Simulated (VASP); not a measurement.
Write the native input for VASP 6.6.1 that does the following.

```yaml
Task: single point
Functional: PBE
Dispersion: D3(BJ)
Potentials_or_basis: VASP PAW PBE potentials, release 64 (Cs_sv, H, S)
Cutoff: 520 eV
k_mesh: 4 × 4 × 4
Occupations: gaussian, width 0.02 eV
Spin: no spin polarisation
Dipole_correction: no
Further_INCAR_settings: ALGO = Normal; EDIFF = 1e-06; NBANDS = 44
```

The structure of CsHS lies in POSCAR:

```
CsHS
1.0
   -4.1311845845      4.3043175779      4.3486327515
    4.1169639646     -4.3173663347      4.3475835076
    4.1327197028      4.3189014531     -4.3603161377
Cs H S
4 4 4
Direct
    0.2199055206      0.7347997645      0.4822880079
    0.2353360927      0.2520135683     -0.0195215968
    0.7154160133      0.7308437040     -0.0018181453
    0.7348329417      0.2313879284      0.4832499651
    0.3842087038      0.3870959673      0.4815374755
    0.2173377478      0.9061581394      0.1409405910
    0.7274156518      0.0755404066      0.8323102398
    0.8807947848      0.7389158282      0.6583279721
    0.2109767345      0.7386595481      0.9711906154
    0.2267817562      0.2265099585      0.4760876264
    0.7189523363      0.7350737794      0.4999439871
    0.7280417166      0.2430014074     -0.0045367382
```

One way to write it, as run:

INCAR

```
PREC = Accurate
ENCUT = 520
EDIFF = 1E-6
ISMEAR = 0
SIGMA = 0.02
LREAL = F
LASPH = T
NELM = 100
ALGO = Normal
ISIF = 2
LWAVE = F
LCHARG = F
GGA = PE
IVDW = 12
NBANDS = 44
```

KPOINTS

```
Automatic mesh
0
Gamma
  4 4 4
```

Potentials or basis: VASP PAW PBE potentials, release 64 (Cs_sv, H, S).

Run with:

```bash
$ cat potpaw_PBE.64/Cs_sv/POTCAR potpaw_PBE.64/H/POTCAR potpaw_PBE.64/S/POTCAR > POTCAR
$ mpirun -np 1 vasp_std > vasp.out
```

It gave:

```yaml
Pressure: -0.1 GPa
Largest_force: 0.083 eV/Å
Band_gap_on_the_k_mesh: 3.07 eV
Dispersion_energy_per_atom: -0.169 eV
```

Caveat: spin-orbit coupling is left out, which moves the levels of the heavy elements.

Wall time 10 min on 1 thread of AMD EPYC 7R43 64-Core Processor (Zen 3) (shared host), peak memory 0.61 GiB.
